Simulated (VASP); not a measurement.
# AlNi (Pm-3m) in VASP: single point with LDA

Aim: the single point of AlNi with LDA.

All numbers are computed with VASP 6.6.1; they aren't measurements. Logs are shortened: lines on timing, memory, paths and dates and some standing lists are left out, and cuts for length are marked.

### Step 1. The cell of the first run

Symmetry: Pm-3m, No. 221, cubic system. Conventional cell: a = 2.860 Å, b = 2.860 Å, c = 2.860 Å, α = 90.00°, β = 90.00°, γ = 90.00°. Ni (site symmetry m-3m) has 8 Al at 2.48 Å and 6 Ni at 2.86 Å within 3.3 Å. Al (site symmetry m-3m) has 8 Ni at 2.48 Å and 6 Al at 2.86 Å within 3.3 Å.

### Step 2. Single point, LDA

File INCAR:

```
SYSTEM = AlNi
PREC = Accurate
ENCUT = 600
EDIFF = 1E-6
ISMEAR = 0
SIGMA = 0.1
LREAL = .False.
LASPH = .True.
NELM = 120
ALGO = Normal
ISIF = 2
LWAVE = .False.
LCHARG = .True.
GGA = CA
LELF = .True.
LVHAR = .True.
NBANDS = 14
GGA_COMPAT = .False.
```

File KPOINTS:

```
Automatic mesh
0
Gamma
  6 6 6
  0 0 0
```

File POSCAR:

```
AlNi
1.0
    2.8600000000      0.0000000000      0.0000000000
    0.0000000000      2.8600000000      0.0000000000
    0.0000000000      0.0000000000      2.8600000000
Ni Al
1 1
Direct
    0.0000000000      0.0000000000      0.0000000000
    0.5000000000      0.5000000000      0.5000000000
```

Potentials or basis: VASP PAW LDA potentials, release 64 (Ni, Al).

Started as:

```
$ cat potpaw_LDA.64/Ni/POTCAR potpaw_LDA.64/Al/POTCAR > POTCAR
$ mpirun -np 1 vasp_std > vasp.out
```

OUTCAR:

```text
SYSTEM = AlNi
   PREC = Accurate
   ENCUT = 600
   EDIFF = 1E-6
   ISMEAR = 0
   LREAL = .False.
   LASPH = .True.
   NELM = 120
   ISIF = 2
   GGA = CA

 ion  position               nearest neighbor table
   1  0.000  0.000  0.000-   2 2.48   2 2.48   2 2.48   2 2.48   2 2.48   2 2.48   2 2.48   2 2.48

   2  0.500  0.500  0.500-   1 2.48   1 2.48   1 2.48   1 2.48   1 2.48   1 2.48   1 2.48   1 2.48

  LATTYP: Found a simple cubic cell.
 ALAT       =     2.8600000000

  Lattice vectors:

 A1 = (   2.8600000000,   0.0000000000,   0.0000000000)
 A2 = (   0.0000000000,   2.8600000000,   0.0000000000)
 A3 = (   0.0000000000,   0.0000000000,   2.8600000000)

Analysis of symmetry for initial positions (statically):
=====================================================================
 Subroutine PRICEL returns:
 Original cell was already a primitive cell.

 Routine SETGRP: Setting up the symmetry group for a
 simple cubic supercell.

 Subroutine GETGRP returns: Found 48 space group operations
 (whereof 48 operations were pure point group operations)
 out of a pool of 48 trial point group operations.

The static configuration has the point symmetry O_h .

Analysis of symmetry for dynamics (positions and initial velocities):
=====================================================================
 Subroutine PRICEL returns:
 Original cell was already a primitive cell.

 Routine SETGRP: Setting up the symmetry group for a
 simple cubic supercell.

 Subroutine GETGRP returns: Found 48 space group operations
 (whereof 48 operations were pure point group operations)
 out of a pool of 48 trial point group operations.

The dynamic configuration has the point symmetry O_h .

 Subroutine INISYM returns: Found 48 space group operations
 (whereof 48 operations are pure point group operations),
 and found     1 'primitive' translations

----------------------------------------------------------------------------------------

                                     Primitive cell

  volume of cell :      23.3937

  direct lattice vectors                    reciprocal lattice vectors
     2.860000000  0.000000000  0.000000000     0.349650350  0.000000000  0.000000000
     0.000000000  2.860000000  0.000000000     0.000000000  0.349650350  0.000000000
     0.000000000  0.000000000  2.860000000     0.000000000  0.000000000  0.349650350

  length of vectors
     2.860000000  2.860000000  2.860000000     0.349650350  0.349650350  0.349650350

  position of ions in fractional coordinates (direct lattice)
     0.000000000  0.000000000  0.000000000
     0.500000000  0.500000000  0.500000000

  ion indices of the primitive-cell ions
   primitive index   ion index
                 1           1
                 2           2

----------------------------------------------------------------------------------------

 KPOINTS: Automatic mesh

Automatic generation of k-mesh.
 Grid dimensions read from file:
 generate k-points for:    6    6    6

 Generating k-lattice:

  Cartesian coordinates                     Fractional coordinates (reciprocal lattice)
     0.058275058  0.000000000  0.000000000     0.166666667  0.000000000  0.000000000
     0.000000000  0.058275058  0.000000000     0.000000000  0.166666667  0.000000000
     0.000000000  0.000000000  0.058275058     0.000000000  0.000000000  0.166666667

  Length of vectors
     0.058275058  0.058275058  0.058275058

  Shift w.r.t. Gamma in fractional coordinates (k-lattice)
     0.000000000  0.000000000  0.000000000

 Subroutine IBZKPT returns following result:
 ===========================================

 Found     20 irreducible k-points:

 Following reciprocal coordinates:
            Coordinates               Weight
  0.000000  0.000000  0.000000      1.000000
  0.166667  0.000000  0.000000      6.000000
  0.333333  0.000000  0.000000      6.000000
  0.500000  0.000000  0.000000      3.000000
  0.166667  0.166667  0.000000     12.000000
  0.333333  0.166667  0.000000     24.000000
[... 12 lines left out ...]
  0.500000  0.500000  0.333333      6.000000
  0.500000  0.500000  0.500000      1.000000
   k-points           NKPTS =     20   k-points in BZ     NKDIM =     20   number of bands    NBANDS=     14
   number of dos      NEDOS =    301   number of ions     NIONS =      2
   total plane-waves  NPLWV =  13824
   dimension x,y,z NGX =    24 NGY =   24 NGZ =   24
   dimension x,y,z NGXF=    48 NGYF=   48 NGZF=   48
   ions per type =               1   1
   NGX,Y,Z   is equivalent  to a cutoff of  13.95, 13.95, 13.95 a.u.
   NGXF,Y,Z  is equivalent  to a cutoff of  27.90, 27.90, 27.90 a.u.
 SYSTEM =  AlNi
   PREC   = accura    normal or accurate (medium, high low for compatibility)
   ISTART =      0    job   : 0-new  1-cont  2-samecut
   ICHARG =      2    charge: 1-file 2-atom 10-const
   ISPIN  =      1    spin polarized calculation?
   LNONCOLLINEAR =      F non collinear calculations
   LSORBIT =      F    spin-orbit coupling
   LASPH  =      T    aspherical Exc in radial PAW
   ENCUT  =  600.0 eV  44.10 Ry    6.64 a.u.   5.71  5.71  5.71*2*pi/ulx,y,z
   NELM   =    120;   NELMIN=  2; NELMDL= -5     # of ELM steps
   EDIFF  = 0.1E-05   stopping-criterion for ELM
   LREAL  =      F    real-space projection
   EDIFFG = 0.1E-04   stopping-criterion for IOM
   NSW    =      0    number of steps for IOM
   IBRION =     -1    ionic relax: 0-MD 1-quasi-New 2-CG
   NFREE  =      0    steps in history (QN), initial steepest desc. (CG)
   ISIF   =      2    stress and relaxation
   ISYM   =      2    0-nonsym 1-usesym 2-fastsym
   POTIM  = 0.5000    time-step for ionic-motion
   TEBEG  =    0.0;   TEEND  =   0.0 temperature during run
   PSTRESS=    0.0 pullay stress
   NELECT =      13.0000    total number of electrons
   NUPDOWN=      -1.0000    fix difference up-down
   EMIN   =  10.00;   EMAX   =-10.00  energy-range for DOS
   EFERMI =   0.00;   METHOD = LEGACY
   ISMEAR =     0;   SIGMA  =   0.10  broadening in eV -4-tet -1-fermi 0-gaus
   EFERMI_NEDOS =   21; number of points for ismear=-14 and -15
   IALGO  =     38    algorithm
   IMIX   =      4    mixing-type and parameters
     AMIX     =   0.40;   BMIX     =  1.00
     AMIX_MAG =   1.60;   BMIX_MAG =  1.00
  volume/ion in A,a.u.               =      11.70        78.93
  Fermi-wavevector in a.u.,A,eV,Ry     =   1.345932  2.543443 24.647417  1.811534
  Thomas-Fermi vector in A             =   2.473805
   LORBIT       =      0    0 simple, 1 ext, 2 COOP (PROOUT), +10 PAW based schemes
   GGA     = CA    functional components
   LHFCALC =     F    Hartree Fock is set to
   AEXX    =    0.0000 exact exchange contribution
   IVDW    =     0    specifies the selected vdW correction
   LEPSILON=     F    determine dielectric tensor
   LRPA    =     F    only Hartree local field effects (RPA)
 non-spin polarized calculation
 Gauss-broadening in eV      SIGMA  =   0.10
  energy-cutoff  :      600.00
  volume of cell :       23.39
 maximum number of plane-waves:       804
 NGX is ok and might be reduce to    24

 number of electron      13.0000010 magnetization

 Free energy of the ion-electron system (eV)
  ---------------------------------------------------
  ext. energy  EPLUGINS =         0.00000000
  ---------------------------------------------------
  free energy    TOTEN  =       -12.15977001 eV

  energy without entropy =      -12.15256994  energy(sigma->0) =      -12.15616997

 E-fermi :  10.0855     XC(G=0): -12.4083

 val. band max:       10.0719850960   @ k =   0.3333   0.1667   0.0000
 cond. band min:      10.3828398556   @ k =   0.3333   0.1667   0.1667
 fundamental gap:      0.3108547596
 Fermi energy:        10.0855030348

 k-point     1 :       0.0000    0.0000    0.0000
  band No.  band energies     occupation
      1      -1.2004      2.00000
      2       6.6730      2.00000
      3       6.6730      2.00000
      4       8.4105      2.00000
      5       8.4105      2.00000
      6       8.4105      2.00000
      7      15.6055      0.00000
      8      15.6055      0.00000
      9      15.6055      0.00000
     10      18.3333      0.00000
     11      18.3333      0.00000
     12      23.9963      0.00000
     13      31.1051      0.00000
     14      31.1051      0.00000

 k-point     2 :       0.1667    0.0000    0.0000
  band No.  band energies     occupation
      1      -0.6841      2.00000
      2       6.5969      2.00000
      3       6.7876      2.00000
      4       8.2068      2.00000
      5       8.2068      2.00000
      6       8.4334      2.00000
      7      12.4964      0.00000
      8      16.2670      0.00000
      9      16.2670      0.00000
     10      18.3550      0.00000
     11      20.8400      0.00000
     12      25.8987      0.00000
     13      27.7290      0.00000
     14      27.7290      0.00000

 k-point     3 :       0.3333    0.0000    0.0000
  band No.  band energies     occupation
      1       0.8191      2.00000
      2       5.5859      2.00000
      3       7.0282      2.00000
      4       7.8485      2.00000
      5       7.8485      2.00000
      6       8.4795      2.00000
      7       9.8713      1.99755
      8      18.0131      0.00000
      9      18.0131      0.00000
     10      18.4083      0.00000
     11      22.7914      0.00000
     12      23.8821      0.00000
     13      23.8821      0.00000
     14      26.9428      0.00000

 k-point     4 :       0.5000    0.0000    0.0000
  band No.  band energies     occupation
      1       3.0906      2.00000
      2       3.1719      2.00000
      3       7.1549      2.00000
      4       7.6879      2.00000
      5       7.6879      2.00000
      6       8.5027      2.00000
      7       9.3430      2.00000
      8      18.4421      0.00000
      9      20.1335      0.00000
     10      20.1335      0.00000
     11      21.0848      0.00000
     12      21.0848      0.00000
     13      24.5104      0.00000
     14      25.5099      0.00000

 k-point     5 :       0.1667    0.1667    0.0000
  band No.  band energies     occupation
      1      -0.1766      2.00000
      2       6.7177      2.00000
      3       6.7655      2.00000
      4       7.9595      2.00000
      5       8.2005      2.00000
      6       8.2744      2.00000
      7      12.5629      0.00000
      8      13.5332      0.00000
      9      16.9089      0.00000
     10      19.5556      0.00000
     11      23.0113      0.00000
[... 208 lines left out ...]
 k-point    18 :       0.5000    0.3333    0.3333
  band No.  band energies     occupation
      1       5.0466      2.00000
      2       5.9181      2.00000
      3       6.2550      2.00000
      4       8.1705      2.00000
      5       8.1751      2.00000
      6       9.6833      2.00000
      7       9.7264      2.00000
      8      13.8515      0.00000
      9      14.7644      0.00000
     10      14.9629      0.00000
     11      16.1308      0.00000
     12      19.3236      0.00000
     13      22.1186      0.00000
     14      32.6446      0.00000

 k-point    19 :       0.5000    0.5000    0.3333
  band No.  band energies     occupation
      1       5.4783      2.00000
      2       6.0019      2.00000
      3       6.0019      2.00000
      4       8.2305      2.00000
      5       8.9766      2.00000
      6      10.5945      0.00000
      7      10.5945      0.00000
      8      11.8108      0.00000
      9      13.1085      0.00000
     10      16.4619      0.00000
     11      16.7972      0.00000
     12      16.7972      0.00000
     13      19.7893      0.00000
     14      34.4315      0.00000

 k-point    20 :       0.5000    0.5000    0.5000
  band No.  band energies     occupation
      1       5.8218      2.00000
      2       5.8218      2.00000
      3       5.8218      2.00000
      4       8.9844      2.00000
      5       8.9844      2.00000
      6      12.0556      0.00000
      7      12.0556      0.00000
      8      12.0556      0.00000
      9      13.8409      0.00000
     10      14.6223      0.00000
     11      14.6223      0.00000
     12      14.6223      0.00000
     13      17.8188      0.00000
     14      37.4610      0.00000

------------------------ aborting loop because EDIFF is reached ----------------------------------------

  FORCE on cell =-STRESS in cart. coord.  units (eV):
  Direction    XX          YY          ZZ          XY          YZ          ZX
  --------------------------------------------------------------------------------------
  -------------------------------------------------------------------------------------
  Total       -0.6474294     -0.6474294     -0.6474294     -0.0000000      0.0000000     -0.0000000
  in kB      -44.3409374    -44.3409374    -44.3409374     -0.0000000      0.0000000     -0.0000000
  external PRESSURE =     -44.3409374 kB  Pullay stress =       0.0000000 kB

 VOLUME and BASIS-vectors are now :
 -----------------------------------------------------------------------------
  energy-cutoff  :      600.00
  volume of cell :       23.39
      direct lattice vectors                 reciprocal lattice vectors
     2.860000000  0.000000000  0.000000000     0.349650350  0.000000000  0.000000000
     0.000000000  2.860000000  0.000000000     0.000000000  0.349650350  0.000000000
     0.000000000  0.000000000  2.860000000     0.000000000  0.000000000  0.349650350

 POSITION                                       TOTAL-FORCE (eV/Angst)
 -----------------------------------------------------------------------------------
      0.00000      0.00000      0.00000         0.000000      0.000000      0.000000
      1.43000      1.43000      1.43000         0.000000      0.000000      0.000000
 -----------------------------------------------------------------------------------
    total drift:                                0.000000      0.000000      0.000000

  FREE ENERGIE OF THE ION-ELECTRON SYSTEM (eV)
  ---------------------------------------------------
  free  energy   TOTEN  =       -12.1597700076 eV

  energy  without entropy=      -12.1525699356  energy(sigma->0) =      -12.15616997
```

Run time: 6.9 s. Hardware: 1 thread of Intel Xeon 8481C, shared host; peak memory 0.13 GiB.

What came out:

```yaml
Free_energy: -12.1598 eV
Pressure: -4.4 GPa
Band_gap_on_the_k_mesh: zero (an odd number of electrons rules out a gap without spin polarisation)
```

Caveat: the k points lie up to 0.37 Å⁻¹ apart, too coarse for converged energies and pressures of a metal.

The gap in the log of VASP goes by the Fermi energy; the results here count the filled bands.